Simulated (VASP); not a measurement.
**Nb2Te5: single point with PBE**

Crystal: Nb2Te5.

```xyz
7
Lattice="0.0000 5.1706 5.1706 5.1706 0.0000 5.1706 5.1706 5.1706 0.0000" Properties=species:S:1:pos:R:3 pbc="T T T"
Nb    0.0000    0.0000    0.0000
Nb    5.1706    5.1706    5.1706
Te    8.8656    8.8656    8.8656
Te    6.6463    6.6463    8.8656
Te    6.6463    8.8656    6.6463
Te    8.8656    6.6463    6.6463
Te    2.5853    2.5853    2.5853
```

The cell was generated, and may not be a known phase.

```
Program             : VASP 6.6.1
Task                : single point
Functional          : PBE
Potentials or basis : VASP PAW PBE potentials, release 64 (Nb_sv, Te)
Cutoff              : 500 eV
k mesh              : 3 × 3 × 3
Occupations         : gaussian, width 0.2 eV
Spin                : no spin polarisation
```

```yaml
Pressure: 0.2 GPa
Largest_force: 0.100 eV/Å
Band_gap_on_the_k_mesh: zero (bands 28 and 29 overlap by 0.06 eV)
```

Forces in eV/Å, atoms in the order of the input:
```
Nb   0.000  0.000  0.000
Nb   0.000  0.000  0.000
Te   0.058  0.058  0.058
Te  -0.058 -0.058  0.058
Te  -0.058  0.058 -0.058
Te   0.058 -0.058 -0.058
Te   0.000  0.000  0.000
```

Levels at points of the mesh, in eV from the Fermi level:
```tsv
k point	band 25	band 26	band 27	band 28	band 29	band 30
(0.00, 0.00, 0.00)	-0.63	-0.16	0.12	0.12	0.17	0.17
```

Run time: 99 s on 1 thread of Intel Xeon 8481C, with other jobs on the host, peak memory 0.4 GiB.

Caveat: spin-orbit coupling is left out, which moves the levels of the heavy elements.
